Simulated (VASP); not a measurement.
# Pb (Fm-3m) in VASP: notebook, part 2 of 2

VASP 6.6.1. Earlier steps stand in the parts before.

### 5 Single point, LDA (27.34 Å³/atom)

This run uses another cell than the first one, of 27.34 Å³/atom.

Input file INCAR:

```
ALGO     = Normal         # electronic algorithm
EDIFF    = 1E-6           # SCF threshold, eV
ENCUT    = 500            # plane-wave cutoff, eV
GGA      = CA             # functional
GGA_COMPAT= False        
ISIF     = 2              # what is computed and relaxed
ISMEAR   = 0              # smearing method
LASPH    = True           # aspherical terms in the spheres
LCHARG   = False          # write CHGCAR
LREAL    = False          # projectors in reciprocal space
LWAVE    = False          # write WAVECAR
NBANDS   = 13             # bands
NELM     = 120            # most SCF steps
PREC     = Accurate       # precision mode
SIGMA    = 0.1            # smearing width, eV
```

Input file KPOINTS:

```
k-points
0
Gamma
  14 14 14
```

Input file POSCAR:

```
Pb
1.0
    0.0000000000      2.3909583058      2.3909583058
    2.3909583058      0.0000000000      2.3909583058
    2.3909583058      2.3909583058      0.0000000000
Pb
1
Direct
    0.0000000000      0.0000000000      0.0000000000
```

Potentials or basis: VASP PAW LDA potentials, release 64 (Pb_d).

On the command line:

```console
$ cat potpaw_LDA.64/Pb_d/POTCAR > POTCAR
$ mpirun -np 1 vasp_std > vasp.out
```

OUTCAR:

```text
EDIFF = 1E-6
   ENCUT = 500
   GGA = CA
   ISIF = 2
   ISMEAR = 0
   LASPH = True
   LREAL = False
   NELM = 120
   PREC = Accurate

 ion  position               nearest neighbor table
   1  0.000  0.000  0.000-

  LATTYP: Found a face centered cubic cell.
 ALAT       =     4.7819166116

  Lattice vectors:

 A1 = (   0.0000000000,   2.3909583058,   2.3909583058)
 A2 = (   2.3909583058,   0.0000000000,   2.3909583058)
 A3 = (   2.3909583058,   2.3909583058,   0.0000000000)

Analysis of symmetry for initial positions (statically):
=====================================================================
 Subroutine PRICEL returns:
 Original cell was already a primitive cell.

 Routine SETGRP: Setting up the symmetry group for a
 face centered cubic supercell.

 Subroutine GETGRP returns: Found 48 space group operations
 (whereof 48 operations were pure point group operations)
 out of a pool of 48 trial point group operations.

The static configuration has the point symmetry O_h .

Analysis of symmetry for dynamics (positions and initial velocities):
=====================================================================
 Subroutine PRICEL returns:
 Original cell was already a primitive cell.

 Routine SETGRP: Setting up the symmetry group for a
 face centered cubic supercell.

 Subroutine GETGRP returns: Found 48 space group operations
 (whereof 48 operations were pure point group operations)
 out of a pool of 48 trial point group operations.

The dynamic configuration has the point symmetry O_h .

 Subroutine INISYM returns: Found 48 space group operations
 (whereof 48 operations are pure point group operations),
 and found     1 'primitive' translations

----------------------------------------------------------------------------------------

                                     Primitive cell

  volume of cell :      27.3367

  direct lattice vectors                    reciprocal lattice vectors
     0.000000000  2.390958306  2.390958306    -0.209121171  0.209121171  0.209121171
     2.390958306  0.000000000  2.390958306     0.209121171 -0.209121171  0.209121171
     2.390958306  2.390958306  0.000000000     0.209121171  0.209121171 -0.209121171

  length of vectors
     3.381325663  3.381325663  3.381325663     0.362208493  0.362208493  0.362208493

  position of ions in fractional coordinates (direct lattice)
     0.000000000  0.000000000  0.000000000

  ion indices of the primitive-cell ions
   primitive index   ion index
                 1           1

----------------------------------------------------------------------------------------

 KPOINTS: k-points

Automatic generation of k-mesh.
 Grid dimensions read from file:
 generate k-points for:   14   14   14

 Generating k-lattice:

  Cartesian coordinates                     Fractional coordinates (reciprocal lattice)
    -0.014937226  0.014937226  0.014937226     0.071428571  0.000000000  0.000000000
     0.014937226 -0.014937226  0.014937226     0.000000000  0.071428571  0.000000000
     0.014937226  0.014937226 -0.014937226     0.000000000  0.000000000  0.071428571

  Length of vectors
     0.025872035  0.025872035  0.025872035

  Shift w.r.t. Gamma in fractional coordinates (k-lattice)
     0.000000000  0.000000000  0.000000000

 Subroutine IBZKPT returns following result:
 ===========================================

 Found    104 irreducible k-points:

 Following reciprocal coordinates:
            Coordinates               Weight
  0.000000  0.000000  0.000000      1.000000
  0.071429  0.000000  0.000000      8.000000
  0.142857  0.000000  0.000000      8.000000
  0.214286  0.000000  0.000000      8.000000
  0.285714  0.000000  0.000000      8.000000
  0.357143  0.000000  0.000000      8.000000
[... 16 lines left out ...]
  0.214286  0.142857  0.000000     24.000000
  0.285714  0.142857  0.000000     24.000000
 [... further k-points ...]
   k-points           NKPTS =    104   k-points in BZ     NKDIM =    104   number of bands    NBANDS=     13
   number of dos      NEDOS =    301   number of ions     NIONS =      1
   total plane-waves  NPLWV =  21952
   dimension x,y,z NGX =    28 NGY =   28 NGZ =   28
   dimension x,y,z NGXF=    56 NGYF=   56 NGZF=   56
   ions per type =               1
   NGX,Y,Z   is equivalent  to a cutoff of  13.77, 13.77, 13.77 a.u.
   NGXF,Y,Z  is equivalent  to a cutoff of  27.53, 27.53, 27.53 a.u.
 SYSTEM =  unknown system
   PREC   = accura    normal or accurate (medium, high low for compatibility)
   ISTART =      0    job   : 0-new  1-cont  2-samecut
   ICHARG =      2    charge: 1-file 2-atom 10-const
   ISPIN  =      1    spin polarized calculation?
   LNONCOLLINEAR =      F non collinear calculations
   LSORBIT =      F    spin-orbit coupling
   LASPH  =      T    aspherical Exc in radial PAW
   ENCUT  =  500.0 eV  36.75 Ry    6.06 a.u.   6.16  6.16  6.16*2*pi/ulx,y,z
   NELM   =    120;   NELMIN=  2; NELMDL= -5     # of ELM steps
   EDIFF  = 0.1E-05   stopping-criterion for ELM
   LREAL  =      F    real-space projection
   EDIFFG = 0.1E-04   stopping-criterion for IOM
   NSW    =      0    number of steps for IOM
   IBRION =     -1    ionic relax: 0-MD 1-quasi-New 2-CG
   NFREE  =      0    steps in history (QN), initial steepest desc. (CG)
   ISIF   =      2    stress and relaxation
   ISYM   =      2    0-nonsym 1-usesym 2-fastsym
   POTIM  = 0.5000    time-step for ionic-motion
   TEBEG  =    0.0;   TEEND  =   0.0 temperature during run
   PSTRESS=    0.0 pullay stress
   NELECT =      14.0000    total number of electrons
   NUPDOWN=      -1.0000    fix difference up-down
   EMIN   =  10.00;   EMAX   =-10.00  energy-range for DOS
   EFERMI =   0.00;   METHOD = LEGACY
   ISMEAR =     0;   SIGMA  =   0.10  broadening in eV -4-tet -1-fermi 0-gaus
   EFERMI_NEDOS =   21; number of points for ismear=-14 and -15
   IALGO  =     38    algorithm
   IMIX   =      4    mixing-type and parameters
     AMIX     =   0.40;   BMIX     =  1.00
     AMIX_MAG =   1.60;   BMIX_MAG =  1.00
  volume/ion in A,a.u.               =      27.34       184.48
  Fermi-wavevector in a.u.,A,eV,Ry     =   1.309792  2.475147 23.341527  1.715554
  Thomas-Fermi vector in A             =   2.440366
   LORBIT       =      0    0 simple, 1 ext, 2 COOP (PROOUT), +10 PAW based schemes
   GGA     = CA    functional components
   LHFCALC =     F    Hartree Fock is set to
   AEXX    =    0.0000 exact exchange contribution
   IVDW    =     0    specifies the selected vdW correction
   LEPSILON=     F    determine dielectric tensor
   LRPA    =     F    only Hartree local field effects (RPA)
 non-spin polarized calculation
 Gauss-broadening in eV      SIGMA  =   0.10
  energy-cutoff  :      500.00
  volume of cell :       27.34
 maximum number of plane-waves:       725
 NGX is ok and might be reduce to    28

 number of electron      14.0000002 magnetization

 Free energy of the ion-electron system (eV)
  ---------------------------------------------------
  ext. energy  EPLUGINS =         0.00000000
  ---------------------------------------------------
  free energy    TOTEN  =        -4.23614569 eV

  energy without entropy =       -4.23400855  energy(sigma->0) =       -4.23507712

 E-fermi :   8.3168     XC(G=0): -10.9599

 val. band max:        8.2654699693   @ k =  -0.2857   0.2857   0.0714
 cond. band min:       8.4043812611   @ k =  -0.4286   0.3571   0.1429
 fundamental gap:      0.1389112917
 Fermi energy:         8.3168042328

 k-point     1 :       0.0000    0.0000    0.0000
  band No.  band energies     occupation
      1      -8.8660      2.00000
      2      -8.8660      2.00000
      3      -8.8660      2.00000
      4      -8.6708      2.00000
      5      -8.6708      2.00000
      6      -4.2779      2.00000
      7      16.4299      0.00000
      8      16.4299      0.00000
      9      16.4299      0.00000
     10      18.1021      0.00000
     11      21.0430      0.00000
     12      21.5584      0.00000
     13      21.5584      0.00000
[... 353 lines left out ...]
 k-point    24 :       0.2857    0.1429    0.0000
  band No.  band energies     occupation
      1      -8.9270      2.00000
      2      -8.7885      2.00000
      3      -8.7487      2.00000
      4      -8.6948      2.00000
      5      -8.5777      2.00000
      6      -2.6697      2.00000
      7       9.7385      0.00000
      8      13.3877      0.00000
      9      13.8032      0.00000
     10      16.9970      0.00000
     11      18.7911      0.00000
     12      23.0682      0.00000
     13      23.2939      0.00000

 [... further k-points ...]

------------------------ aborting loop because EDIFF is reached ----------------------------------------

  FORCE on cell =-STRESS in cart. coord.  units (eV):
  Direction    XX          YY          ZZ          XY          YZ          ZX
  --------------------------------------------------------------------------------------
  -------------------------------------------------------------------------------------
  Total        0.6738672      0.6738672      0.6738672      0.0000000     -0.0000000      0.0000000
  in kB       39.4947058     39.4947058     39.4947058      0.0000000     -0.0000000      0.0000000
  external PRESSURE =      39.4947058 kB  Pullay stress =       0.0000000 kB

 VOLUME and BASIS-vectors are now :
 -----------------------------------------------------------------------------
  energy-cutoff  :      500.00
  volume of cell :       27.34
      direct lattice vectors                 reciprocal lattice vectors
     0.000000000  2.390958306  2.390958306    -0.209121171  0.209121171  0.209121171
     2.390958306  0.000000000  2.390958306     0.209121171 -0.209121171  0.209121171
     2.390958306  2.390958306  0.000000000     0.209121171  0.209121171 -0.209121171

 POSITION                                       TOTAL-FORCE (eV/Angst)
 -----------------------------------------------------------------------------------
      0.00000      0.00000      0.00000         0.000000      0.000000     -0.000000
 -----------------------------------------------------------------------------------
    total drift:                               -0.000000     -0.000000     -0.000000

  FREE ENERGIE OF THE ION-ELECTRON SYSTEM (eV)
  ---------------------------------------------------
  free  energy   TOTEN  =        -4.2361456856 eV

  energy  without entropy=       -4.2340085487  energy(sigma->0) =       -4.23507712
```

Wall time 27 s (1 thread of Intel Xeon 8481C, shared host); peak memory 0.16 GiB.

What came out:

```
Free energy            : -4.2361 eV
Pressure               : 3.9 GPa
Band gap on the k mesh : zero (bands 7 and 8 overlap by 9.95 eV)
```

Caveat: the cell stands under pressure; spin-orbit coupling is left out, which moves the levels of the heavy elements.

### 6 The runs side by side

| cell | gap on the mesh (eV) | pressure (GPa) |
| --- | --- | --- |
| a = 3.452 Å, angles 60.0°, 1 atom | none | 0.1 |
| a = 3.345 Å, angles 60.0°, 1 atom | none | 6.5 |
| a = 3.486 Å, angles 60.0°, 1 atom | none | -1.4 |
| a = 3.381 Å, angles 60.0°, 1 atom | none | 3.9 |

Alike in all rows: task single point; level LDA; potentials or basis VASP PAW LDA potentials, release 64 (Pb_d); no spin polarisation; k mesh 14 × 14 × 14; cutoff (eV) 500; smearing gaussian 0.1 eV.

Caveats: spin-orbit coupling is left out, which moves the levels of the heavy elements; the cell stands under pressure (at least some runs).

Absolute energies hang on the potentials; compare differences alone.

The gap in the log of VASP goes by the Fermi energy; the results here count the filled bands.